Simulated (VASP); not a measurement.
# LiF in VASP: single point with LDA

Aim: the single point of LiF with LDA.

All numbers are computed with VASP 6.6.1; they aren't measurements. Logs are shortened: lines on timing, memory, paths and dates and some standing lists are left out, and cuts for length are marked.

## Step 1: The cell of the first run

The typed cell holds 6 atoms: a = 3.049 Å, b = 3.049 Å, c = 7.466 Å, α = 90.00°, β = 90.00°, γ = 120.00°.

## Step 2: Single point, LDA

INCAR reads:

```
SYSTEM = LiF
PREC = Accurate ; ENCUT = 520
EDIFF = 1E-6 ; ISMEAR = -5
SIGMA = 0.02 ; LREAL = .False.
LASPH = .True. ; NELM = 80
ALGO = Normal ; ISIF = 2
LWAVE = .False. ; LCHARG = .False.
GGA = CA ; NBANDS = 24
```

KPOINTS reads:

```
Automatic mesh
0
Gamma
  9 9 4
  0 0 0
```

POSCAR reads:

```
LiF
1.0
    3.0485858020      0.0000000000      0.0000000000
   -1.5242929010      2.6401527501      0.0000000000
    0.0000000000      0.0000000000      7.4660140382
Li F
3 3
Direct
    0.0000000000      0.0000000000     -0.0000128038
    0.3333333333      0.6666666667      0.3333205295
    0.6666666667      0.3333333333      0.6666538629
    0.0000000000      0.0000000000      0.2500128038
    0.3333333333      0.6666666667      0.5833461371
    0.6666666667      0.3333333333      0.9166794705
```

Potentials or basis: VASP PAW LDA potentials, release 64 (Li_sv, F).

Launch:

```
cat potpaw_LDA.64/Li_sv/POTCAR potpaw_LDA.64/F/POTCAR > POTCAR
mpirun -np 1 vasp_std > vasp.out
```

OUTCAR:

```text
SYSTEM = LiF
   PREC = Accurate
   ENCUT = 520
   EDIFF = 1E-6
   ISMEAR = -5
   LREAL = .False.
   LASPH = .True.
   NELM = 80
   ISIF = 2
   GGA = CA

 ion  position               nearest neighbor table
   1  0.000  0.000  1.000-   4 1.87   6 1.87   6 1.87   6 1.87
   2  0.333  0.667  0.333-   5 1.87   4 1.87   4 1.87   4 1.87
   3  0.667  0.333  0.667-   6 1.87   5 1.87   5 1.87   5 1.87
   4  0.000  0.000  0.250-   1 1.87   2 1.87   2 1.87   2 1.87
   5  0.333  0.667  0.583-   2 1.87   3 1.87   3 1.87   3 1.87
   6  0.667  0.333  0.917-   3 1.87   1 1.87   1 1.87   1 1.87

  LATTYP: Found a hexagonal cell.
 ALAT       =     3.0485858020
 C/A-ratio  =     2.4490089908

  Lattice vectors:

 A1 = (   3.0485858020,   0.0000000000,   0.0000000000)
 A2 = (  -1.5242929010,   2.6401527501,   0.0000000000)
 A3 = (   0.0000000000,   0.0000000000,   7.4660140382)

Analysis of symmetry for initial positions (statically):
=====================================================================
 Subroutine PRICEL returns following result:

  LATTYP: Found a trigonal (rhomboedric) cell.
 ALAT       =     3.0481869258
 COS(alpha) =     0.4998691345

  Lattice vectors:

 A1 = (   1.5242929007,   0.8800509169,  -2.4886713466)
 A2 = (   0.0000000002,  -1.7601018335,  -2.4886713458)
 A3 = (  -1.5242929008,   0.8800509166,  -2.4886713458)

   3 primitive cells build up your supercell.

 Routine SETGRP: Setting up the symmetry group for a
 hexagonal supercell.

 Subroutine GETGRP returns: Found  6 space group operations
 (whereof  6 operations were pure point group operations)
 out of a pool of 24 trial point group operations.

The static configuration has the point symmetry C_3v.

Analysis of symmetry for dynamics (positions and initial velocities):
=====================================================================
 Subroutine PRICEL returns following result:

  LATTYP: Found a trigonal (rhomboedric) cell.
 ALAT       =     3.0481869258
 COS(alpha) =     0.4998691345

  Lattice vectors:

 A1 = (   1.5242929007,   0.8800509169,  -2.4886713466)
 A2 = (   0.0000000002,  -1.7601018335,  -2.4886713458)
 A3 = (  -1.5242929008,   0.8800509166,  -2.4886713458)
[... 109 lines left out ...]
   LASPH  =      T    aspherical Exc in radial PAW
   ENCUT  =  520.0 eV  38.22 Ry    6.18 a.u.   5.67  5.67 13.88*2*pi/ulx,y,z
   NELM   =     80;   NELMIN=  2; NELMDL= -5     # of ELM steps
   EDIFF  = 0.1E-05   stopping-criterion for ELM
   LREAL  =      F    real-space projection
   EDIFFG = 0.1E-04   stopping-criterion for IOM
   NSW    =      0    number of steps for IOM
   IBRION =     -1    ionic relax: 0-MD 1-quasi-New 2-CG
   NFREE  =      0    steps in history (QN), initial steepest desc. (CG)
   ISIF   =      2    stress and relaxation
   ISYM   =      2    0-nonsym 1-usesym 2-fastsym
   POTIM  = 0.5000    time-step for ionic-motion
   TEBEG  =    0.0;   TEEND  =   0.0 temperature during run
   PSTRESS=    0.0 pullay stress
   NELECT =      30.0000    total number of electrons
   NUPDOWN=      -1.0000    fix difference up-down
   EMIN   =  10.00;   EMAX   =-10.00  energy-range for DOS
   EFERMI =   0.00;   METHOD = LEGACY
   ISMEAR =    -5;   SIGMA  =   0.02  broadening in eV -4-tet -1-fermi 0-gaus
   EFERMI_NEDOS =   21; number of points for ismear=-14 and -15
   IALGO  =     38    algorithm
   IMIX   =      4    mixing-type and parameters
     AMIX     =   0.40;   BMIX     =  1.00
     AMIX_MAG =   1.60;   BMIX_MAG =  1.00
  volume/ion in A,a.u.               =      10.02        67.59
  Fermi-wavevector in a.u.,A,eV,Ry     =   1.298703  2.454193 22.947985  1.686629
  Thomas-Fermi vector in A             =   2.430014
   LORBIT       =      0    0 simple, 1 ext, 2 COOP (PROOUT), +10 PAW based schemes
   GGA     = CA    functional components
   LHFCALC =     F    Hartree Fock is set to
   AEXX    =    0.0000 exact exchange contribution
   IVDW    =     0    specifies the selected vdW correction
   LEPSILON=     F    determine dielectric tensor
   LRPA    =     F    only Hartree local field effects (RPA)
 non-spin polarized calculation
 Fermi weights with tetrahedron method with Bloechl corrections
  energy-cutoff  :      520.00
  volume of cell :       60.09
 maximum number of plane-waves:      1638
 NGX is ok and might be reduce to    24

 number of electron      29.9999992 magnetization

 Free energy of the ion-electron system (eV)
  ---------------------------------------------------
  ext. energy  EPLUGINS =         0.00000000
  ---------------------------------------------------
  free energy    TOTEN  =       -31.09012920 eV

  energy without entropy =      -31.09012920  energy(sigma->0) =      -31.09012920

 E-fermi :  -2.8875     XC(G=0):  -9.5078

 val. band max:       -2.9057193976   @ k =   0.0000   0.0000   0.0000
 cond. band min:       4.6120139097   @ k =   0.0000   0.0000   0.0000
 fundamental gap:      7.5177333073
 Fermi energy:        -2.8875131369

 k-point     1 :       0.0000    0.0000    0.0000
  band No.  band energies     occupation
      1     -42.1448      2.00000
      2     -42.1131      2.00000
      3     -42.1131      2.00000
      4     -21.7953      2.00000
      5     -21.6579      2.00000
      6     -21.6578      2.00000
[... 637 lines left out ...]
     23      15.6078      0.00000
     24      15.7392      0.00000

 [... further k-points ...]

------------------------ aborting loop because EDIFF is reached ----------------------------------------

  FORCE on cell =-STRESS in cart. coord.  units (eV):
  Direction    XX          YY          ZZ          XY          YZ          ZX
  --------------------------------------------------------------------------------------
  -------------------------------------------------------------------------------------
  Total       -1.6141991     -1.6141991     -1.6069359      0.0000000      0.0000000      0.0000000
  in kB      -43.0379320    -43.0379320    -42.8442797      0.0000000      0.0000000      0.0000000
  external PRESSURE =     -42.9733812 kB  Pullay stress =       0.0000000 kB

 VOLUME and BASIS-vectors are now :
 -----------------------------------------------------------------------------
  energy-cutoff  :      520.00
  volume of cell :       60.09
      direct lattice vectors                 reciprocal lattice vectors
     3.048585802  0.000000000  0.000000000     0.328020946  0.189382982  0.000000000
    -1.524292901  2.640152750  0.000000000     0.000000000  0.378765963  0.000000000
     0.000000000  0.000000000  7.466014038     0.000000000  0.000000000  0.133940279

 POSITION                                       TOTAL-FORCE (eV/Angst)
 -----------------------------------------------------------------------------------
      0.00000      0.00000      7.46592         0.000000     -0.000000      0.000092
     -0.00000      1.76010      2.48858         0.000000     -0.000000      0.000092
      1.52429      0.88005      4.97725         0.000000     -0.000000      0.000092
      0.00000      0.00000      1.86660        -0.000000      0.000000     -0.000092
     -0.00000      1.76010      4.35527        -0.000000      0.000000     -0.000092
      1.52429      0.88005      6.84394        -0.000000      0.000000     -0.000092
 -----------------------------------------------------------------------------------
    total drift:                                0.000001     -0.000002     -0.000030

  FREE ENERGIE OF THE ION-ELECTRON SYSTEM (eV)
  ---------------------------------------------------
  free  energy   TOTEN  =       -31.0901292045 eV

  energy  without entropy=      -31.0901292045  energy(sigma->0) =      -31.09012920
```

OSZICAR:

```text
N       E                     dE             d eps       ncg     rms          rms(c)
DAV:   1     0.197233373789E+03    0.19723E+03   -0.15269E+04  2072   0.131E+03
DAV:   2    -0.159054408400E+02   -0.21314E+03   -0.20617E+03  2520   0.332E+02
DAV:   3    -0.322085020939E+02   -0.16303E+02   -0.16201E+02  3528   0.736E+01
DAV:   4    -0.331957300270E+02   -0.98723E+00   -0.98677E+00  2800   0.159E+01
DAV:   5    -0.332098440172E+02   -0.14114E-01   -0.14113E-01  3056   0.198E+00    0.852E+00
DAV:   6    -0.311180024788E+02    0.20918E+01   -0.65905E+00  2232   0.163E+01    0.277E+00
DAV:   7    -0.311040445381E+02    0.13958E-01   -0.35799E-01  3056   0.300E+00    0.177E+00
DAV:   8    -0.310911992917E+02    0.12845E-01   -0.74071E-02  2600   0.236E+00    0.378E-01
DAV:   9    -0.310896949733E+02    0.15043E-02   -0.12296E-02  2840   0.691E-01    0.966E-02
DAV:  10    -0.310901222782E+02   -0.42730E-03   -0.10938E-03  2488   0.200E-01    0.147E-02
DAV:  11    -0.310901297895E+02   -0.75113E-05   -0.55659E-05  2944   0.421E-02    0.107E-02
DAV:  12    -0.310901292045E+02    0.58493E-06   -0.88213E-06  2576   0.191E-02
   1 F= -.31090129E+02 E0= -.31090129E+02  d E =0.000000E+00
```

stdout:

```text
POSCAR found type information on POSCAR LiF
 POSCAR found :  2 types and       6 ions
 scaLAPACK will be used
 LDA part: xc-table for (Slater(with rela. corr.)+CA(PZ))
 , standard interpolation
 POSCAR, INCAR and KPOINTS ok, starting setup
 FFT: planning ... GRIDC
 FFT: planning ... GRID_SOFT
 FFT: planning ... GRID
 WAVECAR not read
 entering main loop
```

It took 47 s on 1 thread of Oxide Virtual Turin-like, shared host; peak memory 0.14 GiB.

What came out:

```yaml
Free_energy: -31.0901 eV
Band_gap_on_the_k_mesh: 7.52 eV
```

Levels at points of the mesh, in eV from the valence-band top:
```tsv
k point	band 11	band 12	band 13	band 14	band 15	band 16	band 17	band 18	band 19	band 20
(0.00, 0.00, 0.00)	-0.20	-0.20	0.00	0.00	0.00	7.52	10.04	10.04	16.10	16.10
(0.00, 0.00, 0.50)	-0.27	-0.07	-0.07	-0.07	-0.07	8.27	8.27	11.49	14.49	18.20
```

Caveat: the cutoff is under 1.25 times the usual one of these potentials, so pressure, stress and relaxed cells hold a basis-set (Pulay) error. A k mesh can miss the band edges.
